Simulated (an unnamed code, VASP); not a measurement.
Two plane-wave programs on TiAl

INCAR

```
PREC = Accurate ; ENCUT = 520
EDIFF = 1E-7 ; ISMEAR = 0
SIGMA = 0.15 ; LREAL = False
LASPH = True ; NELM = 60
ALGO = Fast ; ISIF = 2
LWAVE = False ; LCHARG = False
GGA = PE ; NBANDS = 14
```

File KPOINTS:

```
Automatic mesh
0
Gamma
  18 18 10
```

File POSCAR:

```
TiAl
1.0
    2.8090839194      0.0000000000      0.0000000000
   -1.4045419597      2.4327380356      0.0000000000
    0.0000000000      0.0000000000      4.5323683938
Ti Al
1 1
Direct
    0.0000000000      0.0000000000      0.0225539627
    0.3333333333      0.6666666667      0.4599878068
```

Input for the unnamed code:

```yaml
crystal:
  lattice:
    - [2.8090839194, 0.0, 0.0]
    - [-1.4045419597, 2.4327380356, 0.0]
    - [0.0, 0.0, 4.5323683938]
  atoms:
    - { symbol: Ti, position: [0.0, 0.0, 0.0225539627] }
    - { symbol: Al, position: [0.3333333333, 0.6666666667, 0.4599878068] }
basis:
  ecutwfc: 520.0
kpoints:
  mp_grid: { grid: [18, 18, 10] }
hamiltonian:
  xc: pbe
scf:
  occupations: { method: gaussian, width: 0.15 }
output:
  forces: true
  stress: true
  eigenvalues: true
```

Change from the starting cell: mode 6 frozen in at -0.186 Å, equal normal strain along x, y and z -0.0250.

Alike in both runs: task single point; functional PBE; k mesh 18 × 18 × 10; occupations gaussian, width 0.15 eV; no spin polarisation.

|  | VASP | unnamed code |
| --- | --- | --- |
| version | VASP 6.6.1 | unnamed code |
| potentials or method | VASP PAW PBE potentials, release 64 (Ti_sv, Al) | scalar-relativistic, plane waves, PAW |
| plane-wave cutoff (eV) | 520 | 520 |
| valence electrons in the cell | 15 | 15 |

|  | VASP | unnamed code | unnamed code less VASP |
| --- | --- | --- | --- |
| gap on the k mesh at the Fermi level (eV) | none | none | - |
| pressure (GPa) | 14.1 | 14.2 | +0.07 |
| traceless stress, the component that is largest in VASP (GPa) | 4.02 | 4.07 | +0.051 |
| rms of the force components (eV/Å) | 1.586 | 1.586 | +0.0005 |

Atom by atom the forces differ by 0.001 eV/Å (rms over components). A gap of «none» marks a metal or a gap that the smearing closes.

How long it took:

- unnamed code: 15 s of wall time on 1 thread of an Arm Neoverse V1, started by `dft run input.yaml --threads 1 --pin off --max-ram 2048MiB --backend cpu --events-out ev --progress --plain --runs-dir out`.

Each run was timed once on a host shared with other jobs, which can slow it. A time includes anything else that the run computed. The unnamed code was a development build.
